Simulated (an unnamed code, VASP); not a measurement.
Two plane-wave programs on Nb3C

```xyz
8
Lattice="0.0000 3.9290 3.9290 3.9290 0.0000 3.9290 3.9290 3.9290 0.0000" Properties=species:S:1:pos:R:3 pbc="T T T"
Nb    6.7327    6.7327    6.7327
Nb    5.0543    5.0543    6.7327
Nb    5.0543    6.7327    5.0543
Nb    6.7327    5.0543    5.0543
Nb    0.0000    0.0000    0.0000
Nb    3.9290    3.9290    3.9290
C     1.9645    1.9645    1.9645
C     5.8935    5.8935    5.8935
```

Alike in both runs: task single point; functional PBE; k mesh 4 × 4 × 4; occupations gaussian, width 0.1 eV; no spin polarisation.

|  | VASP | unnamed code |
| --- | --- | --- |
| version | VASP 6.6.1 | unnamed code |
| potentials or method | VASP PAW PBE potentials, release 64 (Nb_sv, C) | scalar-relativistic, plane waves, PAW |
| plane-wave cutoff (eV) | 520 | 420 |
| valence electrons in the cell | 86 | 86 |

|  | VASP | unnamed code | unnamed code less VASP |
| --- | --- | --- | --- |
| gap on the k mesh at the Fermi level (eV) | none | none | - |
| rms of the force components (eV/Å) | 10.459 | 10.155 | -0.3036 |

Atom by atom the forces differ by 0.304 eV/Å (rms over components). A gap of «none» marks a metal or a gap that the smearing closes.

How long it took:

- unnamed code: 5.6 s of wall time on 1 thread of an Arm Neoverse V1, started by `dft run input.yaml --threads 1 --pin off --max-ram 2560MiB --backend cpu --events-out ev --progress --plain --runs-dir out`.

Each time is that of a single run on a shared host, so it is rough. A time includes anything else that the run computed. The unnamed code was a development build. These times show the scale of the cost.
